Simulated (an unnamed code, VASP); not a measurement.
# Two plane-wave programs on PbS

```
CELL_PARAMETERS angstrom
-0.04092 2.97619 2.97619
2.97619 -0.04092 2.97619
2.97619 2.97619 -0.04092
ATOMIC_POSITIONS crystal
Pb 0.00000 0.00000 0.00000
S 0.50000 0.50000 0.50000
```

Change from the starting cell: epitaxial_111 strain +1.0%.

Alike in both runs: task single point; functional HSE06; k mesh 6 × 6 × 6; no spin polarisation.

```csv
,VASP,unnamed code
version,VASP 6.6.1,unnamed code
potentials or method,"VASP PAW PBE potentials, release 64 (Pb_d, S)","plane waves, PAW"
plane-wave cutoff (eV),520,420
occupations,"gaussian, width 0.01 eV",fixed
valence electrons in the cell,20,20
```

VASP gave:

- gap on the k mesh at the Fermi level (eV): 0.78
- pressure (GPa): -0.8
- traceless stress, the component that is largest in VASP (GPa): 0.29

Task: What did the unnamed code give for the same quantities?

Result: gap on the k mesh at the Fermi level (eV): 0.78; pressure (GPa): -0.7; traceless stress, the component that is largest in VASP (GPa): 0.29.

The unnamed code's warnings: stress exchange threshold loose, stress scf threshold loose.

Spin-orbit coupling is off throughout.

How long it took:

|  | VASP | unnamed code |
| --- | --- | --- |
| wall time | not given | 99 s |
| run on | 2 cores (one MPI rank each) | 2 threads |
| processor | Intel Xeon Platinum 8259CL (Skylake/Cascade Lake) | AMD EPYC 7R13 (Zen 3) |
| GPUs | none | 1 NVIDIA H100 GPU |
| launch command | `mpirun -np 2 vasp_std > vasp.out` | not recorded |

Each time is that of a single run on a host shared with other jobs, which can slow it. A run may also have computed things that aren't shown. The unnamed code was a development build.
